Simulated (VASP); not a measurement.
A run of VASP 6.6.1:

File INCAR:

```
PREC = Accurate
ENCUT = 500
EDIFF = 1E-6
ISMEAR = -1
SIGMA = 0.1
LREAL = F
LASPH = T
NELM = 120
ALGO = Normal
ISIF = 2
LWAVE = F
LCHARG = F
GGA = CA
NBANDS = 32
GGA_COMPAT = F
```

Contents of KPOINTS:

```
Automatic mesh
0
Gamma
  5 5 5
```

POSCAR

```
Sn3Te
1.0
    5.8460140742      0.0000000000      0.0000000000
    0.0000000000      5.8460140742      0.0000000000
    0.0000000000      0.0000000000      5.8460140742
Te Sn
1 3
Direct
    0.0000000000      0.0000000000      0.0000000000
    0.5000000000      0.0000000000      0.0000000000
    0.0000000000      0.0000000000      0.5000000000
    0.0000000000      0.5000000000      0.0000000000
```

Potentials or basis: VASP PAW LDA potentials, release 64 (Te, Sn_d).

The run is started by

```sh
$ cat potpaw_LDA.64/Te/POTCAR potpaw_LDA.64/Sn_d/POTCAR > POTCAR
$ mpirun -np 1 vasp_std > vasp.out
```

Hardware: 1 thread of Intel(R) Xeon(R) Processor (Emerald Rapids) (shared host).

**Question.** Estimate the wall time of this run.

**Answer.** It took 80 s on 1 thread of Intel(R) Xeon(R) Processor (Emerald Rapids) (shared host), peak memory 0.27 GiB. Counts: scf iterations 21, k points 10.
